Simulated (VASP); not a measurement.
# Ti (P6_3/mmc) in VASP: further runs, part 2 of 2

VASP 6.6.1. The steps go on from the part before.

## 3. Single point, PBE+U

The input, INCAR:

```
PREC     = Accurate       # precision mode
ENCUT    = 500            # plane-wave cutoff, eV
EDIFF    = 1E-6           # SCF threshold, eV
ISMEAR   = -1             # smearing method
SIGMA    = 0.1            # smearing width, eV
LREAL    = F              # projectors in reciprocal space
LASPH    = T              # aspherical terms in the spheres
NELM     = 200            # most SCF steps
ALGO     = Normal         # electronic algorithm
ISIF     = 2              # what is computed and relaxed
LWAVE    = F              # write WAVECAR
LCHARG   = F              # write CHGCAR
LMAXMIX  = 4              # l up to which the mixer works
LDAU     = T              # DFT+U
LDAUTYPE = 2            
LDAUL    = 2              # shell
LDAUU    = 2              # U, eV
LDAUJ    = 0            
LDAUPRINT= 1            
GGA      = PE             # functional
NBANDS   = 19             # bands
GGA_COMPAT= F
```

The input, KPOINTS:

```
Automatic mesh
0
Gamma
  6 6 4
```

The input, POSCAR:

```
Ti
1.0
    2.9451146017      0.0000000000      0.0000000000
   -1.4725573008      2.5505440621      0.0000000000
    0.0000000000      0.0000000000      4.6914939780
Ti
2
Direct
    0.5472591154      0.5790659921      0.0401164183
    0.8805924488      0.2457326587      0.5401164183
```

Potentials or basis: VASP PAW PBE potentials, release 64 (Ti_sv).

Launch:

```
$ cat potpaw_PBE.64/Ti_sv/POTCAR > POTCAR
$ mpirun -np 1 vasp_std > vasp.out
```

OUTCAR:

```text
PREC = Accurate
   ENCUT = 500
   EDIFF = 1E-6
   ISMEAR = -1
   LREAL = F
   LASPH = T
   NELM = 200
   ISIF = 2
   GGA = PE

 ion  position               nearest neighbor table
   1  0.547  0.579  0.040-   2 2.90   2 2.90   2 2.90   2 2.90   2 2.90   2 2.90
   2  0.881  0.246  0.540-   1 2.90   1 2.90   1 2.90   1 2.90   1 2.90   1 2.90

  LATTYP: Found a hexagonal cell.
 ALAT       =     2.9451146017
 C/A-ratio  =     1.5929750154

  Lattice vectors:

 A1 = (   2.9451146017,   0.0000000000,   0.0000000000)
 A2 = (  -1.4725573008,   2.5505440621,   0.0000000000)
 A3 = (   0.0000000000,   0.0000000000,   4.6914939780)

Analysis of symmetry for initial positions (statically):
=====================================================================
 Subroutine PRICEL returns:
 Original cell was already a primitive cell.

 Routine SETGRP: Setting up the symmetry group for a
 hexagonal supercell.

 Subroutine GETGRP returns: Found 24 space group operations
 (whereof  1 operations were pure point group operations)
 out of a pool of 24 trial point group operations.

The static configuration has the point symmetry C_1 .
 The point group associated with its full space group is D_6h.

Analysis of symmetry for dynamics (positions and initial velocities):
=====================================================================
 Subroutine PRICEL returns:
 Original cell was already a primitive cell.

 Routine SETGRP: Setting up the symmetry group for a
 hexagonal supercell.

[... 201 lines left out ...]
  o =  0.1503  v =  0.0000  0.0000  0.0000  0.0000  0.0000 -0.0000  0.5012  0.0000  0.8653  0.0000      0.0000  0.0000  0.0000  0.0000  0.0000  0.0000  0.0000  0.0000  0.0000  0.0000
  o =  0.1917  v =  0.0000  0.0000  0.0000  0.0000  0.0000 -0.9991  0.0000 -0.0000  0.0000 -0.0428      0.0000  0.0000  0.0000  0.0000  0.0000  0.0000  0.0000  0.0000  0.0000  0.0000
  o =  0.1917  v = -0.9991  0.0000 -0.0000  0.0000 -0.0428  0.0000  0.0000  0.0000  0.0000  0.0000      0.0000  0.0000  0.0000  0.0000  0.0000  0.0000  0.0000  0.0000  0.0000  0.0000
  o =  0.1917  v = -0.0428 -0.0000  0.0000 -0.0000  0.9991  0.0000  0.0000  0.0000  0.0000  0.0000      0.0000  0.0000  0.0000  0.0000  0.0000  0.0000  0.0000  0.0000  0.0000  0.0000
  o =  0.1917  v =  0.0000  0.0000  0.0000  0.0000  0.0000 -0.0428 -0.0000  0.0000 -0.0000  0.9991      0.0000  0.0000  0.0000  0.0000  0.0000  0.0000  0.0000  0.0000  0.0000  0.0000
  o =  0.2202  v =  0.0000  0.0000  0.0000  0.0000  0.0000 -0.0000 -0.0000  1.0000  0.0000 -0.0000      0.0000  0.0000  0.0000  0.0000  0.0000  0.0000  0.0000  0.0000  0.0000  0.0000
  o =  0.2202  v = -0.0000 -0.0000  1.0000  0.0000 -0.0000  0.0000  0.0000  0.0000  0.0000  0.0000      0.0000  0.0000  0.0000  0.0000  0.0000  0.0000  0.0000  0.0000  0.0000  0.0000

 number of electron      23.9999999 magnetization

 Free energy of the ion-electron system (eV)
  ---------------------------------------------------
  ext. energy  EPLUGINS =         0.00000000
  ---------------------------------------------------
  free energy    TOTEN  =       -12.69750859 eV

  energy without entropy =      -12.61790280  energy(sigma->0) =      -12.65770570

 E-fermi :   8.4582     XC(G=0): -11.4620

 val. band max:        8.3929984679   @ k =   0.0000   0.0000   0.2500
 cond. band min:       8.4785535588   @ k =   0.1667   0.0000   0.0000
 fundamental gap:      0.0855550909
 Fermi energy:         8.4581926855

 k-point     1 :       0.0000    0.0000    0.0000
  band No.  band energies     occupation
      1     -49.0002      2.00000
      2     -48.8764      2.00000
      3     -25.5253      2.00000
      4     -24.9423      2.00000
      5     -24.9423      2.00000
      6     -24.8700      2.00000
[... 439 lines left out ...]
      6     -25.2005      2.00000
[... 11 lines left out ...]
     18      11.6160      0.00000
     19      14.9663      0.00000

------------------------ aborting loop because EDIFF is reached ----------------------------------------

  FORCE on cell =-STRESS in cart. coord.  units (eV):
  Direction    XX          YY          ZZ          XY          YZ          ZX
  --------------------------------------------------------------------------------------
  -------------------------------------------------------------------------------------
  Total        0.5828486      0.5828486      0.6871743      0.0000000      0.0000000      0.0000000
  in kB       26.4984293     26.4984293     31.2414564      0.0000000      0.0000000      0.0000000
  external PRESSURE =      28.0794384 kB  Pullay stress =       0.0000000 kB

 VOLUME and BASIS-vectors are now :
 -----------------------------------------------------------------------------
  energy-cutoff  :      500.00
  volume of cell :       35.24
      direct lattice vectors                 reciprocal lattice vectors
     2.945114602  0.000000000  0.000000000     0.339545361  0.196036605  0.000000000
    -1.472557301  2.550544062  0.000000000     0.000000000  0.392073211  0.000000000
     0.000000000  0.000000000  4.691493978     0.000000000  0.000000000  0.213151718

 POSITION                                       TOTAL-FORCE (eV/Angst)
 -----------------------------------------------------------------------------------
      0.75903      1.47693      0.18821         0.000000     -0.000000      0.000000
      2.23159      0.62675      2.53395        -0.000000      0.000000      0.000000
 -----------------------------------------------------------------------------------
    total drift:                               -0.000030      0.000016     -0.000047

  FREE ENERGIE OF THE ION-ELECTRON SYSTEM (eV)
  ---------------------------------------------------
  free  energy   TOTEN  =       -12.6975085949 eV

  energy  without entropy=      -12.6179027998  energy(sigma->0) =      -12.65770570
```

OSZICAR:

```text
N       E                     dE             d eps       ncg     rms          rms(c)
DAV:   1     0.265802638895E+03    0.26580E+03   -0.12852E+04   798   0.155E+03
DAV:   2     0.155358528417E+02   -0.25027E+03   -0.24630E+03   816   0.437E+02
DAV:   3    -0.137567862491E+02   -0.29293E+02   -0.29012E+02  1440   0.125E+02
DAV:   4    -0.150905245991E+02   -0.13337E+01   -0.13321E+01   926   0.268E+01
DAV:   5    -0.151493735413E+02   -0.58849E-01   -0.58845E-01  1151   0.422E+00    0.120E+01
DAV:   6    -0.127166623181E+02    0.24327E+01   -0.83179E+00   900   0.297E+01    0.311E+00
DAV:   7    -0.126777648214E+02    0.38897E-01   -0.92850E-01  1198   0.728E+00    0.228E+00
DAV:   8    -0.127072978058E+02   -0.29533E-01   -0.24679E-01   902   0.572E+00    0.742E-01
DAV:   9    -0.126969923182E+02    0.10305E-01   -0.60938E-02   916   0.241E+00    0.844E-02
DAV:  10    -0.126974006861E+02   -0.40837E-03   -0.37658E-03  1153   0.358E-01    0.111E-01
DAV:  11    -0.126975220167E+02   -0.12133E-03   -0.29908E-04   912   0.122E-01    0.404E-02
DAV:  12    -0.126975085504E+02    0.13466E-04   -0.43643E-05  1085   0.542E-02    0.173E-02
DAV:  13    -0.126975085949E+02   -0.44476E-07   -0.46585E-06   818   0.195E-02
   1 F= -.12697509E+02 E0= -.12657706E+02  d E =-.796058E-01
```

Run time: 11 s. Hardware: 1 thread of Intel Xeon 8259CL, shared host; peak memory 0.15 GiB.

Results:

| Property | Result |
| --- | --- |
| Free energy | -12.6975 eV |
| Pressure | 2.8 GPa |
| Band gap on the k mesh | zero (bands 12 and 13 overlap by 1.14 eV) |

Stress tensor (GPa, compression positive):
```
2.65 0.00 0.00
0.00 2.65 0.00
0.00 0.00 3.12
```

Levels at points of the mesh, in eV from the Fermi level:
| k point | band 8 | band 9 | band 10 | band 11 | band 12 | band 13 | band 14 | band 15 | band 16 | band 17 |
| --- | --- | --- | --- | --- | --- | --- | --- | --- | --- | --- |
| (0.00, 0.00, 0.00) | -33.31 | -6.47 | -2.76 | 0.38 | 0.82 | 0.82 | 0.86 | 1.31 | 1.31 | 1.78 |
| (0.50, 0.00, 0.00) | -33.38 | -2.45 | -2.14 | -1.76 | -0.83 | 0.64 | 0.64 | 1.12 | 3.37 | 3.58 |
| (0.00, 0.00, 0.50) | -33.35 | -4.63 | -4.63 | 0.03 | 0.03 | 0.76 | 0.76 | 0.76 | 0.76 | 2.89 |
| (0.50, 0.00, 0.50) | -33.46 | -2.54 | -2.54 | -0.80 | -0.80 | 1.08 | 1.08 | 1.85 | 1.85 | 3.50 |

Eigenvalues of the final occupation matrices:
```
    site  spin  trace               eigenvalues
site 1 d     1   0.90  0.15 0.15 0.19 0.19 0.22
site 1 d     2   0.90  0.15 0.15 0.19 0.19 0.22
site 2 d     1   0.90  0.15 0.15 0.19 0.19 0.22
site 2 d     2   0.90  0.15 0.15 0.19 0.19 0.22
```

Caveat: the k points lie up to 0.41 Å⁻¹ apart, too coarse for converged energies and pressures of a metal; U without spin polarisation on a metal has little footing; the U is typed as a test and isn't derived for this compound.

The gap in the log of VASP goes by the Fermi energy; the results here count the filled bands.